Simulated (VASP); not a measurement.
# CuF in VASP: single point with PBE

Aim: the single point of CuF with PBE.

Program: VASP 6.6.1. These are calculated values, not measurements. Logs are shortened: lines on timing, memory, paths and dates and some standing lists are left out, and cuts for length are marked.

## 1. The cell of the first run

The cell holds a sheet with vacuum, 2 atoms: a = 3.706 Å, b = 3.706 Å, c = 14.000 Å, α = 90.00°, β = 90.00°, γ = 120.00°.

## 2. Single point, PBE, collinear spin, ferromagnetic start

File INCAR:

```
ALGO = Normal ; DIPOL = 0.5 0.5 0.500
EDIFF = 1E-7 ; ENCUT = 520
GGA = PE ; IDIPOL = 3
ISIF = 2 ; ISMEAR = 0
ISPIN = 2 ; LASPH = T
LCHARG = T ; LDIPOL = T
LELF = T ; LMAXMIX = 4
LORBIT = 11 ; LREAL = F
LVACPOTAV = T ; LVHAR = T
LWAVE = F ; MAGMOM = 1 0
NBANDS = 20 ; NELM = 150
PREC = Accurate ; SIGMA = 0.1
```

File KPOINTS:

```
k-points
0
Gamma
  6 6 1
```

File POSCAR:

```
CuF
1.0
    3.7060250000      0.0000000000      0.0000000000
   -1.8530120000      3.2095120000      0.0000000000
    0.0000000000      0.0000000000     14.0000000000
Cu F
1 1
Direct
    0.6666666700      0.3333333300      0.5000000000
    0.3333333300      0.6666666700      0.5000000000
```

Potentials or basis: VASP PAW PBE potentials, release 64 (Cu, F).

Started as:

```console
> cat potpaw_PBE.64/Cu/POTCAR potpaw_PBE.64/F/POTCAR > POTCAR
> mpirun -np 1 vasp_std > vasp.out
```

OUTCAR:

```text
EDIFF = 1E-7
   ENCUT = 520
   GGA = PE
   ISIF = 2
   ISMEAR = 0
   ISPIN = 2
   LASPH = T
   LORBIT = 11
   LREAL = F
   NELM = 150
   PREC = Accurate

 ion  position               nearest neighbor table
   1  0.667  0.333  0.500-   2 2.14   2 2.14   2 2.14
   2  0.333  0.667  0.500-   1 2.14   1 2.14   1 2.14

  LATTYP: Found a hexagonal cell.
 ALAT       =     3.7060250000
 C/A-ratio  =     3.7776323689

  Lattice vectors:

 A1 = (   3.7060250000,   0.0000000000,   0.0000000000)
 A2 = (  -1.8530120000,   3.2095120000,   0.0000000000)
 A3 = (   0.0000000000,   0.0000000000,  14.0000000000)

Analysis of symmetry for initial positions (statically):
=====================================================================
 Subroutine PRICEL returns:
 Original cell was already a primitive cell.

 Routine SETGRP: Setting up the symmetry group for a
 hexagonal supercell.

 Subroutine GETGRP returns: Found 12 space group operations
 (whereof 12 operations were pure point group operations)
 out of a pool of 24 trial point group operations.

The static configuration has the point symmetry D_3h.

Analysis of symmetry for dynamics (positions and initial velocities):
=====================================================================
 Subroutine PRICEL returns:
 Original cell was already a primitive cell.

 Routine SETGRP: Setting up the symmetry group for a
 hexagonal supercell.

 Subroutine GETGRP returns: Found 12 space group operations
 (whereof 12 operations were pure point group operations)
 out of a pool of 24 trial point group operations.

The dynamic configuration has the point symmetry D_3h.

Analysis of structural, dynamic, and magnetic symmetry:
=====================================================================
 Subroutine PRICEL returns:
 Original cell was already a primitive cell.

 Routine SETGRP: Setting up the symmetry group for a
 hexagonal supercell.

 Subroutine GETGRP returns: Found 12 space group operations
 (whereof 12 operations were pure point group operations)
 out of a pool of 24 trial point group operations.

The overall configuration has the point symmetry D_3h.

 Subroutine INISYM returns: Found 12 space group operations
 (whereof 12 operations are pure point group operations),
 and found     1 'primitive' translations

----------------------------------------------------------------------------------------

                                     Primitive cell

  volume of cell :     166.5234

  direct lattice vectors                    reciprocal lattice vectors
     3.706025000  0.000000000  0.000000000     0.269830883  0.155786881  0.000000000
    -1.853012000  3.209512000  0.000000000     0.000000000  0.311573847  0.000000000
     0.000000000  0.000000000 14.000000000     0.000000000  0.000000000  0.071428571

  length of vectors
     3.706025000  3.706024926 14.000000000     0.311573840  0.311573847  0.071428571

  position of ions in fractional coordinates (direct lattice)
     0.666666670  0.333333330  0.500000000
     0.333333330  0.666666670  0.500000000

  ion indices of the primitive-cell ions
   primitive index   ion index
                 1           1
                 2           2

----------------------------------------------------------------------------------------

 KPOINTS: k-points

Automatic generation of k-mesh.
 Grid dimensions read from file:
 generate k-points for:    6    6    1

 Generating k-lattice:

  Cartesian coordinates                     Fractional coordinates (reciprocal lattice)
     0.044971814  0.025964480  0.000000000     0.166666667  0.000000000  0.000000000
     0.000000000  0.051928974  0.000000000     0.000000000  0.166666667  0.000000000
     0.000000000  0.000000000  0.071428571     0.000000000  0.000000000  1.000000000

  Length of vectors
     0.051928973  0.051928974  0.071428571

  Shift w.r.t. Gamma in fractional coordinates (k-lattice)
     0.000000000  0.000000000  0.000000000

 Subroutine IBZKPT returns following result:
 ===========================================

 Found      7 irreducible k-points:

 Following reciprocal coordinates:
            Coordinates               Weight
  0.000000  0.000000  0.000000      1.000000
  0.166667  0.000000  0.000000      6.000000
  0.333333  0.000000  0.000000      6.000000
  0.500000  0.000000  0.000000      3.000000
  0.166667  0.166667  0.000000      6.000000
  0.333333  0.166667  0.000000     12.000000
  0.333333  0.333333  0.000000      2.000000
   k-points           NKPTS =      7   k-points in BZ     NKDIM =      7   number of bands    NBANDS=     20
   number of dos      NEDOS =    301   number of ions     NIONS =      2
   total plane-waves  NPLWV =  84672
   dimension x,y,z NGX =    28 NGY =   28 NGZ =  108
   dimension x,y,z NGXF=    56 NGYF=   56 NGZF=  216
   ions per type =               1   1
   NGX,Y,Z   is equivalent  to a cutoff of  12.56, 12.56, 12.82 a.u.
   NGXF,Y,Z  is equivalent  to a cutoff of  25.12, 25.12, 25.65 a.u.
 SYSTEM =  unknown system
   PREC   = accura    normal or accurate (medium, high low for compatibility)
   ISTART =      0    job   : 0-new  1-cont  2-samecut
   ICHARG =      2    charge: 1-file 2-atom 10-const
   ISPIN  =      2    spin polarized calculation?
   LNONCOLLINEAR =      F non collinear calculations
   LSORBIT =      F    spin-orbit coupling
   LASPH  =      T    aspherical Exc in radial PAW
   ENCUT  =  520.0 eV  38.22 Ry    6.18 a.u.   6.89  6.89 26.03*2*pi/ulx,y,z
   NELM   =    150;   NELMIN=  2; NELMDL= -5     # of ELM steps
   EDIFF  = 0.1E-06   stopping-criterion for ELM
   LREAL  =      F    real-space projection
   EDIFFG = 0.1E-05   stopping-criterion for IOM
   NSW    =      0    number of steps for IOM
   IBRION =     -1    ionic relax: 0-MD 1-quasi-New 2-CG
   NFREE  =      0    steps in history (QN), initial steepest desc. (CG)
   ISIF   =      2    stress and relaxation
   ISYM   =      2    0-nonsym 1-usesym 2-fastsym
   POTIM  = 0.5000    time-step for ionic-motion
   TEBEG  =    0.0;   TEEND  =   0.0 temperature during run
   PSTRESS=    0.0 pullay stress
   NELECT =      18.0000    total number of electrons
   NUPDOWN=      -1.0000    fix difference up-down
   EMIN   =  10.00;   EMAX   =-10.00  energy-range for DOS
   EFERMI =   0.00;   METHOD = LEGACY
   ISMEAR =     0;   SIGMA  =   0.10  broadening in eV -4-tet -1-fermi 0-gaus
   EFERMI_NEDOS =   21; number of points for ismear=-14 and -15
   IALGO  =     38    algorithm
   IMIX   =      4    mixing-type and parameters
     AMIX     =   0.40;   BMIX     =  1.00
     AMIX_MAG =   1.60;   BMIX_MAG =  1.00
  volume/ion in A,a.u.               =      83.26       561.88
  Fermi-wavevector in a.u.,A,eV,Ry     =   0.779843  1.473690  8.274454  0.608155
  Thomas-Fermi vector in A             =   1.883031
   LORBIT       =     11    0 simple, 1 ext, 2 COOP (PROOUT), +10 PAW based schemes
   GGA     = PE    functional components
   LHFCALC =     F    Hartree Fock is set to
   AEXX    =    0.0000 exact exchange contribution
   IVDW    =     0    specifies the selected vdW correction
   LEPSILON=     F    determine dielectric tensor
   LRPA    =     F    only Hartree local field effects (RPA)
 spin polarized calculation
 Gauss-broadening in eV      SIGMA  =   0.10
  energy-cutoff  :      520.00
  volume of cell :      166.52
 maximum number of plane-waves:      4514
 NGX is ok and might be reduce to    28
   NGX = 13   NGY = 13   NGZ = 53

 number of electron      18.0000002 magnetization       0.0006810

 dipolmoment           0.000000      0.000000     -0.000000 electrons x Angstroem

 number of electron      18.0000002 magnetization      -0.0000415

 dipolmoment           0.000000      0.000000      0.000000 electrons x Angstroem

 Free energy of the ion-electron system (eV)
  ---------------------------------------------------
  ext. energy  EPLUGINS =         0.00000000
  ---------------------------------------------------
  free energy    TOTEN  =        -6.87626613 eV

  energy without entropy =       -6.87119592  energy(sigma->0) =       -6.87373102

 E-fermi :  -3.1503     XC(G=0):  -2.5522

 val. band max:       -3.1729222392   @ k =   0.0000   0.0000   0.0000
 cond. band min:      -2.5455809726   @ k =   0.1667   0.0000   0.0000
 fundamental gap:      0.6273412667
 Fermi energy:        -3.1502949489

 spin component 1

 k-point     1 :       0.0000    0.0000    0.0000
  band No.  band energies     occupation
      1     -26.6286      1.00000
      2      -8.6870      1.00000
      3      -8.6870      1.00000
      4      -7.8738      1.00000
      5      -4.1773      1.00000
      6      -4.0328      1.00000
[... 12 lines left out ...]
     19      11.0493      0.00000
     20      11.1627      0.00000
[... 116 lines left out ...]
 k-point     7 :       0.3333    0.3333    0.0000
  band No.  band energies     occupation
      1     -26.5596      1.00000
      2      -9.0538      1.00000
      3      -8.7494      1.00000
      4      -7.8017      1.00000
      5      -4.1638      1.00000
      6      -4.0951      1.00000
[... 12 lines left out ...]
     19       6.8249      0.00000
     20       7.6619      0.00000
 Fermi energy:        -3.1502949489

 spin component 2

 k-point     1 :       0.0000    0.0000    0.0000
  band No.  band energies     occupation
      1     -26.6286      1.00000
      2      -8.6870      1.00000
      3      -8.6870      1.00000
      4      -7.8738      1.00000
      5      -4.1773      1.00000
      6      -4.0328      1.00000
[... 12 lines left out ...]
     19      11.0593      0.00000
     20      11.1632      0.00000
[... 116 lines left out ...]
 k-point     7 :       0.3333    0.3333    0.0000
  band No.  band energies     occupation
      1     -26.5596      1.00000
      2      -9.0538      1.00000
      3      -8.7494      1.00000
      4      -7.8017      1.00000
      5      -4.1638      1.00000
      6      -4.0952      1.00000
[... 12 lines left out ...]
     19       6.8311      0.00000
     20       7.5155      0.00000

------------------------ aborting loop because EDIFF is reached ----------------------------------------

  FORCE on cell =-STRESS in cart. coord.  units (eV):
  Direction    XX          YY          ZZ          XY          YZ          ZX
  --------------------------------------------------------------------------------------
  -------------------------------------------------------------------------------------
  Total       -2.2742053     -2.2742056     -0.0484742     -0.0000004     -0.0000000      0.0000000
  in kB      -21.8808843    -21.8808871     -0.4663868     -0.0000034     -0.0000000      0.0000000
  external PRESSURE =     -14.7427194 kB  Pullay stress =       0.0000000 kB

 VOLUME and BASIS-vectors are now :
 -----------------------------------------------------------------------------
  energy-cutoff  :      520.00
  volume of cell :      166.52
      direct lattice vectors                 reciprocal lattice vectors
     3.706025000  0.000000000  0.000000000     0.269830883  0.155786881  0.000000000
    -1.853012000  3.209512000  0.000000000     0.000000000  0.311573847  0.000000000
     0.000000000  0.000000000 14.000000000     0.000000000  0.000000000  0.071428571

 POSITION                                       TOTAL-FORCE (eV/Angst)
 -----------------------------------------------------------------------------------
      1.85301      1.06984      7.00000        -0.000000      0.000000      0.000000
      0.00000      2.13967      7.00000         0.000000      0.000000      0.000000
 -----------------------------------------------------------------------------------
    total drift:                                0.000025     -0.000015      0.000000

  FREE ENERGIE OF THE ION-ELECTRON SYSTEM (eV)
  ---------------------------------------------------
  free  energy   TOTEN  =        -6.8762661270 eV

  energy  without entropy=       -6.8711959188  energy(sigma->0) =       -6.87373102

 vacuum level on the upper side and lower side of the slab         1.194         1.194

 total charge

# of ion       s       p       d       tot
------------------------------------------
    1        0.200   0.114   9.401   9.715
    2        1.734   4.285   0.000   6.019
--------------------------------------------------
tot          1.934   4.399   9.401  15.733

 magnetization (x)

# of ion       s       p       d       tot
------------------------------------------
    1       -0.000  -0.000  -0.000  -0.000
    2        0.000  -0.000   0.000  -0.000
--------------------------------------------------
tot         -0.000  -0.000  -0.000  -0.000
```

Run time: 2.5 min. Hardware: 1 thread of Intel Xeon 8259CL, shared host; peak memory 0.34 GiB.

What came out:

| Item | Value |
| --- | --- |
| Free energy | -6.8763 eV |
| Band gap on the k mesh | zero (filled and empty bands touch) |
| Net moment | 0.00 μB per cell |
| Valence electrons inside the program's atomic spheres | Cu 9.71; F 6.02 |

Levels at points of the mesh, in eV from the Fermi level:
Spin up:
| k point | band 6 | band 7 | band 8 | band 9 | band 10 | band 11 | band 12 | band 13 |
| --- | --- | --- | --- | --- | --- | --- | --- | --- |
| (0.00, 0.00, 0.00) | -0.88 | -0.88 | -0.09 | -0.02 | -0.02 | 3.11 | 4.17 | 5.70 |
| (0.50, 0.00, 0.00) | -0.92 | -0.78 | -0.77 | -0.48 | 3.44 | 5.03 | 5.31 | 7.30 |
Spin down:
```
           k point  band 7  band 8  band 9  band 10  band 11  band 12
(0.00, 0.00, 0.00)   -0.88   -0.09   -0.02    -0.02     3.11     4.18
(0.50, 0.00, 0.00)   -0.78   -0.77   -0.48     3.44     5.03     5.31
```

Caveat: semilocal functionals often make such compounds metallic where correlation or magnetic order opens a gap, which also shifts bond lengths.
